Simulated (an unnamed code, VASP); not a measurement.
CaF2: VASP beside the unnamed code

INCAR

```
SYSTEM = CaF2
PREC = Accurate
ENCUT = 600
EDIFF = 1E-6
ISMEAR = 0
SIGMA = 0.05
LREAL = .False.
LASPH = .True.
NELM = 120
ALGO = Normal
ISIF = 2
LWAVE = .False.
LCHARG = .False.
NBANDS = 60
GGA_COMPAT = .False.
```

The input KPOINTS:

```
regular mesh
0
Gamma
  4 6 4
  0 0 0
```

The input POSCAR:

```
CaF2
1.0
    5.9750399995      0.1543979117      0.1900257738
    0.0926665091      3.4782203091     -0.0101001971
    0.2241283766     -0.0198487336      6.6254312266
Ca F
4 8
Direct
    0.2499295823      0.2512606398      0.8868770507
    0.7514226678      0.7531943866      0.1130822219
    0.7477816584      0.2498248718      0.6120616070
    0.2492648866      0.7538295706      0.3876337177
    0.4751667470      0.2513929015      0.1657956097
    0.5244296538      0.7511043907      0.8352518325
    0.9772864042      0.2467796604      0.3340853133
    0.0226860627      0.7493860795      0.6672414402
    0.6417190471      0.7478382645      0.4250722119
    0.3584640945      0.2496570914      0.5726750917
    0.1401033294      0.7493023721      0.0713050726
    0.8617458663      0.2464297711      0.9289188308
```

Input for the unnamed code:

```yaml
crystal:
  lattice:
    - [5.9750399995, 0.1543979117, 0.1900257738]
    - [0.0926665091, 3.4782203091, -0.0101001971]
    - [0.2241283766, -0.0198487336, 6.6254312266]
  atoms:
    - { symbol: Ca, position: [0.2499295823, 0.2512606398, 0.8868770507] }
    - { symbol: Ca, position: [0.7514226678, 0.7531943866, 0.1130822219] }
    - { symbol: Ca, position: [0.7477816584, 0.2498248718, 0.612061607] }
    - { symbol: Ca, position: [0.2492648866, 0.7538295706, 0.3876337177] }
    - { symbol: F, position: [0.475166747, 0.2513929015, 0.1657956097] }
    - { symbol: F, position: [0.5244296538, 0.7511043907, 0.8352518325] }
    - { symbol: F, position: [0.9772864042, 0.2467796604, 0.3340853133] }
    - { symbol: F, position: [0.0226860627, 0.7493860795, 0.6672414402] }
    - { symbol: F, position: [0.6417190471, 0.7478382645, 0.4250722119] }
    - { symbol: F, position: [0.3584640945, 0.2496570914, 0.5726750917] }
    - { symbol: F, position: [0.1401033294, 0.7493023721, 0.0713050726] }
    - { symbol: F, position: [0.8617458663, 0.2464297711, 0.9289188308] }
basis:
  ecutwfc: 420
kpoints:
  mp_grid: { grid: [4, 6, 4] }
hamiltonian:
  xc: lda
scf:
  occupations: { method: gaussian, width: 0.05 }
output:
  forces: true
  stress: true
  eigenvalues: true
```

Change from the starting cell: cell sheared at random, sigma 0.03, atoms nudged by 0.01 Å.

Alike in both runs: task single point; functional LDA; k mesh 4 × 6 × 4; occupations gaussian, width 0.05 eV; no spin polarisation.

```csv
,VASP,unnamed code
version,VASP 6.6.1,unnamed code
potentials or method,"VASP PAW LDA potentials, release 64 (Ca_sv, F), cutoff 600 eV","scalar-relativistic, plane waves, PAW"
valence electrons in the cell,96,96
```

```tsv
	VASP	unnamed code	unnamed code less VASP
gap on the k mesh at the Fermi level (eV)	7.84	7.85	+0.018
least direct gap on the mesh (eV)	7.84	7.85	+0.018
pressure (GPa)	1.9	1.4	-0.57
traceless stress, the component that is largest in VASP (GPa)	3.79	3.58	-0.207
rms of the force components (eV/Å)	0.184	0.174	-0.0098
```

LDA's correlation is that of Perdew and Zunger in VASP and of Perdew and Wang (1992) in the unnamed code. Atom by atom the forces differ by 0.018 eV/Å (rms over components).

How long it took:

- unnamed code: 8.9 s of wall time on 2 threads of an Intel Xeon 6975P-C (Granite Rapids), started by `dft run input.yaml --threads 2 --pin off --max-ram 5120MiB --backend cpu --events-out ev --progress --plain --runs-dir out`.

Each time is that of a single run on a host shared with other jobs, which can slow it. A run may also have computed things that aren't shown. The unnamed code was a development build. These times show the scale of the cost.
